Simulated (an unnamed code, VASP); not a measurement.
## BaTiO3: VASP beside the unnamed code

File POSCAR:

```
BaTiO3
1.0
    3.9720025500     -2.8295581600     -2.8395809200
    0.0000000000      2.8295581600     -2.8395809200
    3.9720025500      2.8295581600      2.8395809200
Ba Ti O
2 2 6
Direct
    0.0000000000      0.0000000000      0.0000000000
    0.5000000000      0.0000000000      0.5000000000
    0.9915000000      0.4830000000      0.5085000000
    0.4915000000      0.4830000000      0.0085000000
    0.7555000000      0.5110000000      0.2445000000
    0.2555000000      0.5110000000      0.7445000000
    0.9977350000      0.0076700000      0.5022650000
    0.4977350000      0.0076700000      0.0022650000
    0.7538350000      0.4954700000      0.7461650000
    0.2538350000      0.4954700000      0.2461650000
```

File INCAR.step1:

```
PREC = Accurate ; ENCUT = 660
ISMEAR = -5 ; SIGMA = 0.1
LREAL = F ; LASPH = T
NELM = 200 ; LMAXMIX = 4
LDAU = T ; LDAUTYPE = 2
LDAUL = -1 2 -1 ; LDAUU = 0 6.42 0
LDAUJ = 0 0 0 ; NBANDS = 51
GGA = PE ; ALGO = Normal
EDIFF = 1E-5 ; LWAVE = T
LCHARG = F ; GGA_COMPAT = F
KPAR = 4
```

The input INCAR.step2:

```
PREC = Accurate ; ENCUT = 660
EDIFF = 1E-6 ; ISMEAR = -5
SIGMA = 0.1 ; LREAL = F
LASPH = T ; NELM = 200
ALGO = Normal ; ISIF = 2
LWAVE = F ; LCHARG = F
LMAXMIX = 4 ; LDAU = T
LDAUTYPE = 2 ; LDAUL = -1 2 -1
LDAUU = 0 6.42 0 ; LDAUJ = 0 0 0
LDAUPRINT = 1 ; METAGGA = R2SCAN
LMIXTAU = T ; NBANDS = 51
ISTART = 1 ; GGA_COMPAT = F
KPAR = 4
```

File KPOINTS:

```
regular mesh
0
Gamma
  5 6 5
```

Input for the unnamed code:

```yaml
crystal:
  lattice:
    - [-3.97200255, 2.82955816, 2.83958092]
    - [0.0, -2.82955816, 2.83958092]
    - [-3.97200255, -2.82955816, -2.83958092]
  atoms:
    - { symbol: Ba, position: [0.0, 0.0, 0.0] }
    - { symbol: Ba, position: [0.5, 0.0, 0.5] }
    - { symbol: Ti, position: [0.0085, 0.517, 0.4915] }
    - { symbol: Ti, position: [0.5085, 0.517, 0.9915] }
    - { symbol: O, position: [0.2445, 0.489, 0.7555] }
    - { symbol: O, position: [0.7445, 0.489, 0.2555] }
    - { symbol: O, position: [0.002265, 0.99233, 0.497735] }
    - { symbol: O, position: [0.502265, 0.99233, 0.997735] }
    - { symbol: O, position: [0.246165, 0.50453, 0.253835] }
    - { symbol: O, position: [0.746165, 0.50453, 0.753835] }
  symmetry: { tolerance: 0.0003 }
kpoints:
  mp_grid: { grid: [5, 6, 5], shift: [0, 0, 0] }
  band_path:
    path:
      - [0.0, 0.0, 0.0]
      - [-0.5, -0.5, 0.5]
      - [-0.50176172, -0.49823828, 0.50176172]
      - [-0.49823828, 0.49823828, 0.49823828]
      - [0.0, 0.0, 0.0]
      - [-0.5, 0.0, -0.5]
      - [-0.99823828, 0.49823828, -0.00176172]
      - [-1.00176172, -0.49823828, 0.00176172]
      - [-1.0, -0.5, 0.0]
      - [-0.5, -0.5, 0.5]
      - [0.0, 0.0, 0.0]
    npoints: 6
magnetization:
  spin_polarized: false
scf:
  occupations: { method: tetrahedron }
  lower_state_search: "off"
  max_iter: 200
hamiltonian:
  pseudopotentials: { kind: paw }
  xc: r2scan
  hubbard:
    projectors: all-electron-ortho-atomic
    sites: [{ species: Ti, l: d, u_eff: 6.42 }]
basis:
  ecutwfc: 500
  fft_grid_basis: typed
output:
  forces: true
  stress: true
  eigenvalues: true
  populations: true
  elf: true
  write_potential: true
  volumetric_format: npy
  dos:
    e_range: [-12, 8]
    de: 0.05
    projected: { site_lists: { Ba: [Ba], O: [O], Ti: [Ti] } }
checkpoint:
  read: saved_state
```

Alike in both runs: task single point; functional r2SCAN; k mesh 5 × 6 × 5; occupations tetrahedron; no spin polarisation; Hubbard terms Ti d U = 6.42 eV.

|  | VASP | unnamed code |
| --- | --- | --- |
| version | VASP 6.6.1 | unnamed code |
| potentials or method | VASP PAW PBE potentials, release 64 (Ba_sv, Ti_sv, O) | PAW plane waves |
| plane-wave cutoff (eV) | 660 | 500 |
| valence electrons in the cell | 80 | 80 |

|  | VASP | unnamed code | unnamed code less VASP |
| --- | --- | --- | --- |
| gap on the k mesh at the Fermi level (eV) | 3.19 | 3.23 | +0.039 |
| pressure (GPa) | 8.3 | 3.4 | -4.92 |
| rms of the force components (eV/Å) | 0.412 | 0.180 | -0.2321 |

VASP's potentials were made for PBE, not for r2SCAN. The programs project onto different local orbitals, so the same U acts differently, and such runs can settle in different states. The unnamed code's warnings: band table not solved further, product built on unsolved table, tetrahedron derivatives may miss energy slope.

Spin-orbit coupling is off throughout.
